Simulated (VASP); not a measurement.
Write the native input for VASP 6.6.1 that does the following.

```yaml
Task: single point
Functional: PBEsol
Potentials_or_basis: VASP PAW PBE potentials, release 64 (Pt, S)
Cutoff: 500 eV
k_mesh: 10 × 10 × 6
Occupations: gaussian, width 0.01 eV
Spin: no spin polarisation
Dipole_correction: no
Further_INCAR_settings: ALGO = Normal; EDIFF = 1e-06; NBANDS = 18
```

The structure of PtS2 lies in POSCAR:

```
PtS2
1.0
    3.5544406312      0.0000000000      0.0000000000
   -1.7772203156      3.0782358828      0.0000000000
    0.0000000000      0.0000000000      4.7686699187
Pt S
1 2
Direct
    0.0000000000      0.0000000000      0.0000000000
    0.3333333333      0.6666666667      0.2516418564
    0.6666666667      0.3333333333      0.7483581436
```

This cell differs from its parent crystal: in-plane strain -0.005.

The input as run:

INCAR

```
PREC = Accurate
ENCUT = 500
EDIFF = 1E-6
ISMEAR = 0
SIGMA = 0.01
LREAL = False
LASPH = True
NELM = 120
ALGO = Normal
ISIF = 2
LWAVE = False
LCHARG = False
GGA = PS
NBANDS = 18
GGA_COMPAT = False
```

KPOINTS

```
regular mesh
0
Gamma
  10 10 6
```

Potentials or basis: VASP PAW PBE potentials, release 64 (Pt, S).

The run is started by

```console
$ cat potpaw_PBE.64/Pt/POTCAR potpaw_PBE.64/S/POTCAR > POTCAR
$ mpirun -np 1 vasp_std > vasp.out
```

It gave:

```yaml
Pressure: 1.2 GPa
Largest_force: 0.044 eV/Å
Band_gap_on_the_k_mesh: 0.23 eV (least direct gap 0.92 eV)
```

Caveat: the cell differs from its parent crystal (in-plane strain -0.005); the PAW data sets were made with another functional, which shifts forces and pressure a little; spin-orbit coupling is left out, which moves the levels of the heavy elements.

Run time: 42 s on 1 thread of Intel Xeon 8481C, with other jobs on the host, peak memory 0.21 GiB.
